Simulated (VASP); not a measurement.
# CsBr (Pm-3m) in VASP: a series of runs

The runs below take CsBr through single point, with LDA, PBEsol.

All numbers are computed with VASP 6.6.1; they aren't measurements. Logs are shortened: lines on timing, memory, paths and dates and some standing lists are left out, and cuts for length are marked.

### Step 1. The cell of the first run

The structure is cubic, space group Pm-3m (No. 221). The conventional cell has a = 4.326 Å, b = 4.326 Å, c = 4.326 Å, α = 90.00°, β = 90.00°, γ = 90.00°. Within 4.9 Å of Cs (site symmetry m-3m) lie 8 Br at 3.75 Å and 6 Cs at 4.33 Å. Br (site symmetry m-3m) has 8 Cs at 3.75 Å and 6 Br at 4.33 Å within 4.9 Å.

### Step 2. Single point, LDA

INCAR reads:

```
ALGO     = Normal         # electronic algorithm
EDIFF    = 1E-6           # SCF threshold, eV
ENCUT    = 500            # plane-wave cutoff, eV
GGA_COMPAT= False        
ISIF     = 2              # what is computed and relaxed
ISMEAR   = 0              # smearing method
LASPH    = True           # aspherical terms in the spheres
LCHARG   = False          # write CHGCAR
LREAL    = False          # projectors in reciprocal space
LWAVE    = False          # write WAVECAR
NBANDS   = 15             # bands
NELM     = 120            # most SCF steps
PREC     = Accurate       # precision mode
SIGMA    = 0.1            # smearing width, eV
```

KPOINTS reads:

```
k-points
0
Gamma
  6 6 6
```

POSCAR reads:

```
CsBr
1.0
    4.3256222200      0.0000000000      0.0000000000
    0.0000000000      4.3256222200      0.0000000000
    0.0000000000      0.0000000000      4.3256222200
Cs Br
1 1
Direct
    0.0000000000      0.0000000000      0.0000000000
    0.5000000000      0.5000000000      0.5000000000
```

Potentials or basis: VASP PAW LDA potentials, release 64 (Cs_sv, Br).

Command:

```sh
> cat potpaw_LDA.64/Cs_sv/POTCAR potpaw_LDA.64/Br/POTCAR > POTCAR
> mpirun -np 1 vasp_std > vasp.out
```

OUTCAR:

```text
EDIFF = 1E-6
   ENCUT = 500
   ISIF = 2
   ISMEAR = 0
   LASPH = True
   LREAL = False
   NELM = 120
   PREC = Accurate

 ion  position               nearest neighbor table
   1  0.000  0.000  0.000-
   2  0.500  0.500  0.500-

  LATTYP: Found a simple cubic cell.
 ALAT       =     4.3256222200

  Lattice vectors:

 A1 = (   4.3256222200,   0.0000000000,   0.0000000000)
 A2 = (   0.0000000000,   4.3256222200,   0.0000000000)
 A3 = (   0.0000000000,   0.0000000000,   4.3256222200)

Analysis of symmetry for initial positions (statically):
=====================================================================
 Subroutine PRICEL returns:
 Original cell was already a primitive cell.

 Routine SETGRP: Setting up the symmetry group for a
 simple cubic supercell.

 Subroutine GETGRP returns: Found 48 space group operations
 (whereof 48 operations were pure point group operations)
 out of a pool of 48 trial point group operations.

The static configuration has the point symmetry O_h .

Analysis of symmetry for dynamics (positions and initial velocities):
=====================================================================
 Subroutine PRICEL returns:
 Original cell was already a primitive cell.

 Routine SETGRP: Setting up the symmetry group for a
 simple cubic supercell.

 Subroutine GETGRP returns: Found 48 space group operations
 (whereof 48 operations were pure point group operations)
 out of a pool of 48 trial point group operations.

The dynamic configuration has the point symmetry O_h .

 Subroutine INISYM returns: Found 48 space group operations
 (whereof 48 operations are pure point group operations),
 and found     1 'primitive' translations

----------------------------------------------------------------------------------------

                                     Primitive cell

  volume of cell :      80.9368

  direct lattice vectors                    reciprocal lattice vectors
     4.325622220  0.000000000  0.000000000     0.231180614  0.000000000  0.000000000
     0.000000000  4.325622220  0.000000000     0.000000000  0.231180614  0.000000000
     0.000000000  0.000000000  4.325622220     0.000000000  0.000000000  0.231180614

  length of vectors
     4.325622220  4.325622220  4.325622220     0.231180614  0.231180614  0.231180614

  position of ions in fractional coordinates (direct lattice)
     0.000000000  0.000000000  0.000000000
     0.500000000  0.500000000  0.500000000

  ion indices of the primitive-cell ions
   primitive index   ion index
                 1           1
                 2           2

----------------------------------------------------------------------------------------

 KPOINTS: k-points

Automatic generation of k-mesh.
 Grid dimensions read from file:
 generate k-points for:    6    6    6

 Generating k-lattice:

  Cartesian coordinates                     Fractional coordinates (reciprocal lattice)
     0.038530102  0.000000000  0.000000000     0.166666667  0.000000000  0.000000000
     0.000000000  0.038530102  0.000000000     0.000000000  0.166666667  0.000000000
     0.000000000  0.000000000  0.038530102     0.000000000  0.000000000  0.166666667

  Length of vectors
     0.038530102  0.038530102  0.038530102

  Shift w.r.t. Gamma in fractional coordinates (k-lattice)
     0.000000000  0.000000000  0.000000000

 Subroutine IBZKPT returns following result:
 ===========================================

 Found     20 irreducible k-points:

 Following reciprocal coordinates:
            Coordinates               Weight
  0.000000  0.000000  0.000000      1.000000
  0.166667  0.000000  0.000000      6.000000
  0.333333  0.000000  0.000000      6.000000
  0.500000  0.000000  0.000000      3.000000
  0.166667  0.166667  0.000000     12.000000
  0.333333  0.166667  0.000000     24.000000
[... 12 lines left out ...]
  0.500000  0.500000  0.333333      6.000000
  0.500000  0.500000  0.500000      1.000000
   k-points           NKPTS =     20   k-points in BZ     NKDIM =     20   number of bands    NBANDS=     15
   number of dos      NEDOS =    301   number of ions     NIONS =      2
   total plane-waves  NPLWV =  32768
   dimension x,y,z NGX =    32 NGY =   32 NGZ =   32
   dimension x,y,z NGXF=    64 NGYF=   64 NGZF=   64
   ions per type =               1   1
   NGX,Y,Z   is equivalent  to a cutoff of  12.30, 12.30, 12.30 a.u.
   NGXF,Y,Z  is equivalent  to a cutoff of  24.60, 24.60, 24.60 a.u.
 SYSTEM =  unknown system
   PREC   = accura    normal or accurate (medium, high low for compatibility)
   ISTART =      0    job   : 0-new  1-cont  2-samecut
   ICHARG =      2    charge: 1-file 2-atom 10-const
   ISPIN  =      1    spin polarized calculation?
   LNONCOLLINEAR =      F non collinear calculations
   LSORBIT =      F    spin-orbit coupling
   LASPH  =      T    aspherical Exc in radial PAW
   ENCUT  =  500.0 eV  36.75 Ry    6.06 a.u.   7.89  7.89  7.89*2*pi/ulx,y,z
   NELM   =    120;   NELMIN=  2; NELMDL= -5     # of ELM steps
   EDIFF  = 0.1E-05   stopping-criterion for ELM
   LREAL  =      F    real-space projection
   EDIFFG = 0.1E-04   stopping-criterion for IOM
   NSW    =      0    number of steps for IOM
   IBRION =     -1    ionic relax: 0-MD 1-quasi-New 2-CG
   NFREE  =      0    steps in history (QN), initial steepest desc. (CG)
   ISIF   =      2    stress and relaxation
   ISYM   =      2    0-nonsym 1-usesym 2-fastsym
   POTIM  = 0.5000    time-step for ionic-motion
   TEBEG  =    0.0;   TEEND  =   0.0 temperature during run
   PSTRESS=    0.0 pullay stress
   NELECT =      16.0000    total number of electrons
   NUPDOWN=      -1.0000    fix difference up-down
   EMIN   =  10.00;   EMAX   =-10.00  energy-range for DOS
   EFERMI =   0.00;   METHOD = LEGACY
   ISMEAR =     0;   SIGMA  =   0.10  broadening in eV -4-tet -1-fermi 0-gaus
   EFERMI_NEDOS =   21; number of points for ismear=-14 and -15
   IALGO  =     38    algorithm
   IMIX   =      4    mixing-type and parameters
     AMIX     =   0.40;   BMIX     =  1.00
     AMIX_MAG =   1.60;   BMIX_MAG =  1.00
  volume/ion in A,a.u.               =      40.47       273.09
  Fermi-wavevector in a.u.,A,eV,Ry     =   0.953673  1.802181 12.374397  0.909493
  Thomas-Fermi vector in A             =   2.082350
   LORBIT       =      0    0 simple, 1 ext, 2 COOP (PROOUT), +10 PAW based schemes
   GGA     = CA    functional components
   LHFCALC =     F    Hartree Fock is set to
   AEXX    =    0.0000 exact exchange contribution
   IVDW    =     0    specifies the selected vdW correction
   LEPSILON=     F    determine dielectric tensor
   LRPA    =     F    only Hartree local field effects (RPA)
 non-spin polarized calculation
 Gauss-broadening in eV      SIGMA  =   0.10
  energy-cutoff  :      500.00
  volume of cell :       80.94
 maximum number of plane-waves:      2103
 NGX is ok and might be reduce to    32
   NGX = 15   NGY = 15   NGZ = 15

 number of electron      16.0000001 magnetization

 Free energy of the ion-electron system (eV)
  ---------------------------------------------------
  ext. energy  EPLUGINS =         0.00000000
  ---------------------------------------------------
  free energy    TOTEN  =        -6.72824407 eV

  energy without entropy =       -6.72824407  energy(sigma->0) =       -6.72824407

 E-fermi :  -0.0881     XC(G=0):  -8.2995

 val. band max:       -0.5475807757   @ k =   0.5000   0.5000   0.0000
 cond. band min:       3.4873286336   @ k =   0.0000   0.0000   0.0000
 fundamental gap:      4.0349094093
 Fermi energy:        -0.0881145431

 k-point     1 :       0.0000    0.0000    0.0000
  band No.  band energies     occupation
      1     -20.3048      2.00000
      2     -12.9107      2.00000
      3      -6.9040      2.00000
      4      -6.9040      2.00000
      5      -6.9040      2.00000
      6      -0.5563      2.00000
      7      -0.5563      2.00000
      8      -0.5563      2.00000
      9       3.4873      0.00000
     10       4.1474      0.00000
     11       4.1474      0.00000
     12       8.4005      0.00000
     13       8.4005      0.00000
     14       8.4005      0.00000
     15      11.3162      0.00000

 k-point     2 :       0.1667    0.0000    0.0000
  band No.  band energies     occupation
      1     -20.2924      2.00000
      2     -12.9130      2.00000
      3      -7.0109      2.00000
      4      -6.8790      2.00000
      5      -6.8790      2.00000
      6      -0.9781      2.00000
      7      -0.6049      2.00000
      8      -0.6049      2.00000
      9       4.1474      0.00000
     10       4.3223      0.00000
     11       4.7435      0.00000
     12       8.2354      0.00000
     13       8.2354      0.00000
     14       8.5395      0.00000
     15       9.9071      0.00000

 k-point     3 :       0.3333    0.0000    0.0000
  band No.  band energies     occupation
      1     -20.2675      2.00000
      2     -12.9191      2.00000
      3      -7.2050      2.00000
      4      -6.8279      2.00000
      5      -6.8279      2.00000
      6      -1.6246      2.00000
      7      -0.7056      2.00000
      8      -0.7056      2.00000
      9       4.7849      0.00000
     10       5.4970      0.00000
     11       6.0639      0.00000
     12       8.0867      0.00000
     13       8.0867      0.00000
     14       8.2892      0.00000
     15       8.8808      0.00000
[... 271 lines left out ...]
 k-point    19 :       0.5000    0.5000    0.3333
  band No.  band energies     occupation
      1     -20.1817      2.00000
      2     -12.7577      2.00000
      3      -7.3503      2.00000
      4      -7.3503      2.00000
      5      -7.1716      2.00000
      6      -1.5748      2.00000
      7      -1.5748      2.00000
      8      -1.4773      2.00000
      9       6.7417      0.00000
     10       6.7759      0.00000
     11       7.0360      0.00000
     12       7.0360      0.00000
     13       8.8662      0.00000
     14       8.8662      0.00000
     15      10.5818      0.00000

 k-point    20 :       0.5000    0.5000    0.5000
  band No.  band energies     occupation
      1     -20.1715      2.00000
      2     -12.7392      2.00000
      3      -7.3036      2.00000
      4      -7.3036      2.00000
      5      -7.3036      2.00000
      6      -1.7186      2.00000
      7      -1.7186      2.00000
      8      -1.7186      2.00000
      9       7.4945      0.00000
     10       7.4945      0.00000
     11       7.4945      0.00000
     12       8.2199      0.00000
     13       8.2199      0.00000
     14       8.2199      0.00000
     15      10.6358      0.00000

------------------------ aborting loop because EDIFF is reached ----------------------------------------

  FORCE on cell =-STRESS in cart. coord.  units (eV):
  Direction    XX          YY          ZZ          XY          YZ          ZX
  --------------------------------------------------------------------------------------
  -------------------------------------------------------------------------------------
  Total       -0.9721679     -0.9721679     -0.9721679     -0.0000000      0.0000000      0.0000000
  in kB      -19.2444759    -19.2444759    -19.2444759     -0.0000000      0.0000000      0.0000000
  external PRESSURE =     -19.2444759 kB  Pullay stress =       0.0000000 kB

 VOLUME and BASIS-vectors are now :
 -----------------------------------------------------------------------------
  energy-cutoff  :      500.00
  volume of cell :       80.94
      direct lattice vectors                 reciprocal lattice vectors
     4.325622220  0.000000000  0.000000000     0.231180614  0.000000000  0.000000000
     0.000000000  4.325622220  0.000000000     0.000000000  0.231180614  0.000000000
     0.000000000  0.000000000  4.325622220     0.000000000  0.000000000  0.231180614

 POSITION                                       TOTAL-FORCE (eV/Angst)
 -----------------------------------------------------------------------------------
      0.00000      0.00000      0.00000         0.000000      0.000000      0.000000
      2.16281      2.16281      2.16281         0.000000      0.000000      0.000000
 -----------------------------------------------------------------------------------
    total drift:                                0.000000      0.000000     -0.000000

  FREE ENERGIE OF THE ION-ELECTRON SYSTEM (eV)
  ---------------------------------------------------
  free  energy   TOTEN  =        -6.7282440651 eV

  energy  without entropy=       -6.7282440651  energy(sigma->0) =       -6.72824407
```

Run time: 7.5 s. Hardware: 1 thread of Intel Xeon Platinum 8559C (Emerald Rapids), shared host; peak memory 0.16 GiB.

Results:

```
Free energy            : -6.7282 eV
Pressure               : -1.9 GPa
Band gap on the k mesh : 4.03 eV (least direct gap 4.04 eV)
```

Levels at points of the mesh, in eV from the valence-band top:
```csv
k point,band 5,band 6,band 7,band 8,band 9,band 10,band 11,band 12
"(0.00, 0.00, 0.00)",-6.36,-0.01,-0.01,-0.01,4.03,4.70,4.70,8.95
"(0.50, 0.00, 0.00)",-6.25,-1.35,-0.21,-0.21,5.69,6.92,7.31,8.08
"(0.50, 0.50, 0.00)",-6.19,-0.59,-0.59,0.00,4.97,5.24,7.04,7.04
"(0.50, 0.50, 0.50)",-6.76,-1.17,-1.17,-1.17,8.04,8.04,8.04,8.77
```

Caveat: spin-orbit coupling is left out, which moves the levels of the heavy elements.

### Step 3. Single point, PBEsol

INCAR reads:

```
SYSTEM = CsBr
PREC = Accurate
ENCUT = 500
EDIFF = 1E-6
ISMEAR = -1
SIGMA = 0.02
LREAL = .FALSE.
LASPH = .TRUE.
NELM = 120
ALGO = Normal
ISIF = 2
LWAVE = .FALSE.
LCHARG = .FALSE.
GGA = PS
NBANDS = 15
GGA_COMPAT = .FALSE.
```

KPOINTS reads:

```
Automatic mesh
0
G
  6 6 6
  0 0 0
```

POSCAR is that of step 2.

Potentials or basis: VASP PAW PBE potentials, release 64 (Cs_sv, Br).

Command:

```sh
> cat potpaw_PBE.64/Cs_sv/POTCAR potpaw_PBE.64/Br/POTCAR > POTCAR
> mpirun -np 1 vasp_std > vasp.out
```

Run time: 8.5 s. Hardware: 1 thread of Intel Xeon Platinum 8559C (Emerald Rapids), shared host; peak memory 0.18 GiB.

Results (log left out):

| Item | Value |
| --- | --- |
| Free energy | -6.3370 eV |
| Pressure | -0.7 GPa |
| Band gap on the k mesh | 4.22 eV (least direct gap 4.23 eV) |

Levels at points of the mesh, in eV from the valence-band top:
```tsv
k point	band 5	band 6	band 7	band 8	band 9	band 10	band 11	band 12
(0.00, 0.00, 0.00)	-6.38	-0.01	-0.01	-0.01	4.22	4.83	4.83	9.01
(0.50, 0.00, 0.00)	-6.28	-1.31	-0.21	-0.21	5.83	7.07	7.44	8.18
(0.50, 0.50, 0.00)	-6.22	-0.58	-0.58	0.00	5.12	5.35	7.13	7.13
(0.50, 0.50, 0.50)	-6.77	-1.15	-1.15	-1.15	8.13	8.13	8.13	8.90
```

Caveat: the PAW data sets were made with another functional, which shifts forces and pressure a little; spin-orbit coupling is left out, which moves the levels of the heavy elements.
